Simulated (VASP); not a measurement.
# Al2O3 (R-3c) in VASP: single point with LDA

Aim: the single point of Al2O3 with LDA.

Everything below comes from runs of VASP 6.6.1. Logs are shortened: lines on timing, memory, paths and dates and some standing lists are left out, and cuts for length are marked.

**The experiment to reproduce.**

“Multi-petahertz electron interference in Cr:Al2O3 solid-state material”, 2018, pmc:5906618 quotes, for a bulk crystal of Al2O3: band gap 8.7 eV (optical).

The results are compared with them further down.

### 1 The cell of the first run

The structure is trigonal, space group R-3c (No. 167). Conventional cell: a = 4.729 Å, b = 4.729 Å, c = 12.890 Å, α = 90.00°, β = 90.00°, γ = 120.00°. Al (site symmetry 3) has 6 O at 1.84 to 1.95 Å within 2.4 Å. O (site symmetry 2) has 4 Al at 1.84 to 1.95 Å within 2.4 Å.

### 2 Single point, LDA

INCAR

```
PREC = Accurate ; ENCUT = 1340
EDIFF = 1E-6 ; ISMEAR = 0
SIGMA = 0.02 ; LREAL = False
LASPH = True ; NELM = 120
ALGO = Normal ; ISIF = 2
LWAVE = False ; LCHARG = False
NBANDS = 35 ; GGA_COMPAT = False
```

KPOINTS

```
regular mesh
0
Gamma
  6 6 6
```

POSCAR

```
Al2O3
1.0
    2.3644163013      1.3650963880      4.2965711426
   -2.3644163013      1.3650963880      4.2965711426
    0.0000000000     -2.7301927761      4.2965711426
Al O
4 6
Direct
    0.3519818778      0.3519818778      0.3519818778
    0.1480181222      0.1480181222      0.1480181222
    0.6480181222      0.6480181222      0.6480181222
    0.8519818778      0.8519818778      0.8519818778
    0.5558296989      0.9441703011      0.2500000000
    0.2500000000      0.5558296989      0.9441703011
    0.9441703011      0.2500000000      0.5558296989
    0.4441703011      0.0558296989      0.7500000000
    0.7500000000      0.4441703011      0.0558296989
    0.0558296989      0.7500000000      0.4441703011
```

Potentials or basis: VASP PAW LDA potentials, release 64 (Al, O_h).

On the command line:

```bash
$ cat potpaw_LDA.64/Al/POTCAR potpaw_LDA.64/O_h/POTCAR > POTCAR
$ mpirun -np 1 vasp_std > vasp.out
```

OUTCAR:

```text
PREC = Accurate
   ENCUT = 1340
   EDIFF = 1E-6
   ISMEAR = 0
   LREAL = False
   LASPH = True
   NELM = 120
   ISIF = 2

 ion  position               nearest neighbor table
   1  0.352  0.352  0.352-   9 1.84  10 1.84   8 1.84   7 1.95   5 1.95   6 1.95   2 2.63   3 2.77
                             3 2.77   3 2.77   2 3.20   2 3.20   2 3.20
   2  0.148  0.148  0.148-  10 1.84   9 1.84   8 1.84   6 1.95   5 1.95   7 1.95   1 2.63   4 2.77
                             4 2.77   4 2.77   1 3.20   1 3.20   1 3.20
   3  0.648  0.648  0.648-   6 1.84   7 1.84   5 1.84  10 1.95   8 1.95   9 1.95   4 2.63   1 2.77
                             1 2.77   1 2.77   4 3.20   4 3.20   4 3.20
   4  0.852  0.852  0.852-   7 1.84   6 1.84   5 1.84   9 1.95   8 1.95  10 1.95   3 2.63   2 2.77
                             2 2.77   2 2.77   3 3.20   3 3.20   3 3.20
   5  0.556  0.944  0.250-   3 1.84   4 1.84   1 1.95   2 1.95
   6  0.250  0.556  0.944-   3 1.84   4 1.84   2 1.95   1 1.95
   7  0.944  0.250  0.556-   4 1.84   3 1.84   1 1.95   2 1.95
   8  0.444  0.056  0.750-   1 1.84   2 1.84   3 1.95   4 1.95
   9  0.750  0.444  0.056-   1 1.84   2 1.84   4 1.95   3 1.95
  10  0.056  0.750  0.444-   2 1.84   1 1.84   3 1.95   4 1.95

  LATTYP: Found a trigonal (rhomboedric) cell.
 ALAT       =     5.0906263051
 COS(alpha) =     0.5685450551

  Lattice vectors:

 A1 = (   2.3644163013,   1.3650963880,   4.2965711426)
 A2 = (  -2.3644163013,   1.3650963880,   4.2965711426)
 A3 = (   0.0000000000,  -2.7301927761,   4.2965711426)

Analysis of symmetry for initial positions (statically):
=====================================================================
 Subroutine PRICEL returns:
 Original cell was already a primitive cell.

 Routine SETGRP: Setting up the symmetry group for a
 trigonal (rhombohedral) supercell.

 Subroutine GETGRP returns: Found 12 space group operations
 (whereof  6 operations were pure point group operations)
 out of a pool of 12 trial point group operations.

The static configuration has the point symmetry S_6 .
 The point group associated with its full space group is D_3d.

Analysis of symmetry for dynamics (positions and initial velocities):
=====================================================================
 Subroutine PRICEL returns:
 Original cell was already a primitive cell.

 Routine SETGRP: Setting up the symmetry group for a
 trigonal (rhombohedral) supercell.

[... 123 lines left out ...]
   EDIFFG = 0.1E-04   stopping-criterion for IOM
   NSW    =      0    number of steps for IOM
   IBRION =     -1    ionic relax: 0-MD 1-quasi-New 2-CG
   NFREE  =      0    steps in history (QN), initial steepest desc. (CG)
   ISIF   =      2    stress and relaxation
   ISYM   =      2    0-nonsym 1-usesym 2-fastsym
   POTIM  = 0.5000    time-step for ionic-motion
   TEBEG  =    0.0;   TEEND  =   0.0 temperature during run
   PSTRESS=    0.0 pullay stress
   NELECT =      48.0000    total number of electrons
   NUPDOWN=      -1.0000    fix difference up-down
   EMIN   =  10.00;   EMAX   =-10.00  energy-range for DOS
   EFERMI =   0.00;   METHOD = LEGACY
   ISMEAR =     0;   SIGMA  =   0.02  broadening in eV -4-tet -1-fermi 0-gaus
   EFERMI_NEDOS =   21; number of points for ismear=-14 and -15
   IALGO  =     38    algorithm
   IMIX   =      4    mixing-type and parameters
     AMIX     =   0.40;   BMIX     =  1.00
     AMIX_MAG =   1.60;   BMIX_MAG =  1.00
  volume/ion in A,a.u.               =       8.32        56.15
  Fermi-wavevector in a.u.,A,eV,Ry     =   1.362809  2.575336 25.269407  1.857249
  Thomas-Fermi vector in A             =   2.489267
   LORBIT       =      0    0 simple, 1 ext, 2 COOP (PROOUT), +10 PAW based schemes
   GGA     = CA    functional components
   LHFCALC =     F    Hartree Fock is set to
   AEXX    =    0.0000 exact exchange contribution
   IVDW    =     0    specifies the selected vdW correction
   LEPSILON=     F    determine dielectric tensor
   LRPA    =     F    only Hartree local field effects (RPA)
 non-spin polarized calculation
 Gauss-broadening in eV      SIGMA  =   0.02
  energy-cutoff  :     1340.00
  volume of cell :       83.21
 maximum number of plane-waves:      9308
 NGX is ok and might be reduce to    64

 number of electron      48.0000001 magnetization

 Free energy of the ion-electron system (eV)
  ---------------------------------------------------
  ext. energy  EPLUGINS =         0.00000000
  ---------------------------------------------------
  free energy    TOTEN  =       -83.18437731 eV

  energy without entropy =      -83.18437731  energy(sigma->0) =      -83.18437731

 E-fermi :   6.7375     XC(G=0): -12.2774

 val. band max:        6.6256105273   @ k =   0.0000   0.0000   0.0000
 cond. band min:      13.0745187869   @ k =   0.0000   0.0000   0.0000
 fundamental gap:      6.4489082595
 Fermi energy:         6.7375134844

 k-point     1 :       0.0000    0.0000    0.0000
  band No.  band energies     occupation
      1     -12.5590      2.00000
      2     -10.0403      2.00000
      3      -9.7345      2.00000
      4      -9.7345      2.00000
      5      -9.3921      2.00000
      6      -9.3921      2.00000
[... 901 lines left out ...]
     34      19.9507      0.00000
     35      20.1482      0.00000

 [... further k-points ...]
[... 5 lines left out ...]
  --------------------------------------------------------------------------------------
  -------------------------------------------------------------------------------------
  Total        0.3066264      0.3066264      0.2252143      0.0000000     -0.0000000      0.0000000
  in kB        5.9041801      5.9041801      4.3365672      0.0000000     -0.0000000      0.0000000
  external PRESSURE =       5.3816425 kB  Pullay stress =       0.0000000 kB

 VOLUME and BASIS-vectors are now :
 -----------------------------------------------------------------------------
  energy-cutoff  :     1340.00
  volume of cell :       83.21
      direct lattice vectors                 reciprocal lattice vectors
     2.364416301  1.365096388  4.296571143     0.211468682  0.122091501  0.077581244
    -2.364416301  1.365096388  4.296571143    -0.211468682  0.122091501  0.077581244
     0.000000000 -2.730192776  4.296571143     0.000000000 -0.244183001  0.077581244

 POSITION                                       TOTAL-FORCE (eV/Angst)
 -----------------------------------------------------------------------------------
      0.00000     -0.00000      4.53695         0.000000      0.000000     -0.007355
      0.00000     -0.00000      1.90791         0.000000     -0.000000      0.007355
      0.00000     -0.00000      8.35277         0.000000     -0.000000      0.007355
      0.00000     -0.00000     10.98180         0.000000      0.000000     -0.007355
     -0.91820      1.36510      7.51900        -0.006924      0.000000      0.000000
     -0.72311     -1.47773      7.51900         0.003462     -0.005997      0.000000
      1.64131      0.11264      7.51900         0.003462      0.005997      0.000000
      0.91820     -1.36510      5.37071         0.006924      0.000000      0.000000
      0.72311      1.47773      5.37071        -0.003462      0.005997      0.000000
     -1.64131     -0.11264      5.37071        -0.003462     -0.005997      0.000000
 -----------------------------------------------------------------------------------
    total drift:                                0.000000     -0.000000      0.000000

  FREE ENERGIE OF THE ION-ELECTRON SYSTEM (eV)
  ---------------------------------------------------
  free  energy   TOTEN  =       -83.1843773144 eV

  energy  without entropy=      -83.1843773144  energy(sigma->0) =      -83.18437731
```

OSZICAR:

```text
N       E                     dE             d eps       ncg     rms          rms(c)
DAV:   1     0.481946271692E+03    0.48195E+03   -0.43485E+04  2240   0.279E+03
DAV:   2    -0.381430164564E+02   -0.52009E+03   -0.48697E+03  3028   0.407E+02
DAV:   3    -0.904671725418E+02   -0.52324E+02   -0.51810E+02  2866   0.131E+02
DAV:   4    -0.915060012032E+02   -0.10388E+01   -0.10346E+01  2896   0.194E+01
DAV:   5    -0.915298073016E+02   -0.23806E-01   -0.23775E-01  2834   0.283E+00    0.179E+01
DAV:   6    -0.833839237650E+02    0.81459E+01   -0.27580E+01  2893   0.282E+01    0.719E+00
DAV:   7    -0.832745443753E+02    0.10938E+00   -0.10068E+00  2677   0.523E+00    0.313E+00
DAV:   8    -0.831990857183E+02    0.75459E-01   -0.48583E-02  2925   0.214E+00    0.124E+00
DAV:   9    -0.831843123926E+02    0.14773E-01   -0.15226E-02  2728   0.114E+00    0.225E-01
DAV:  10    -0.831845572823E+02   -0.24489E-03   -0.27412E-03  2877   0.299E-01    0.123E-01
DAV:  11    -0.831843754170E+02    0.18187E-03   -0.81219E-04  2856   0.168E-01    0.383E-02
DAV:  12    -0.831843773255E+02   -0.19085E-05   -0.18471E-05  2680   0.285E-02    0.123E-02
DAV:  13    -0.831843773144E+02    0.11057E-07   -0.39246E-07  2016   0.419E-03
   1 F= -.83184377E+02 E0= -.83184377E+02  d E =-.132470E-17
```

Run time: 10 min. Hardware: 1 thread of AMD EPYC 7R13 (Zen 3), shared host; peak memory 0.54 GiB.

Results:

```
Free energy            : -83.1844 eV
Pressure               : 0.5 GPa
Largest force          : 0.007 eV/Å
Band gap on the k mesh : 6.45 eV
```

Forces in eV/Å, atoms in the order of the input:
```
Al   0.000  0.000 -0.007
Al   0.000  0.000  0.007
Al   0.000  0.000  0.007
Al   0.000  0.000 -0.007
O   -0.007  0.000  0.000
O    0.003 -0.006  0.000
O    0.003  0.006  0.000
O    0.007  0.000  0.000
O   -0.003  0.006  0.000
O   -0.003 -0.006  0.000
```

Stress tensor (GPa, compression positive):
```
0.59 0.00 0.00
0.00 0.59 0.00
0.00 0.00 0.43
```

### 3 Comparison with measurements

Step 2. Against the measured gap of Al2O3, 8.7 eV (optical; quoted in “Multi-petahertz electron interference in Cr:Al2O3 solid-state material”, 2018, pmc:5906618), the calculated 6.45 eV is off by -2.25 eV. The value is that of LDA on a finite k mesh, which can miss the band edges, without temperature or zero-point motion. Semilocal functionals fall short of measured gaps as a rule.
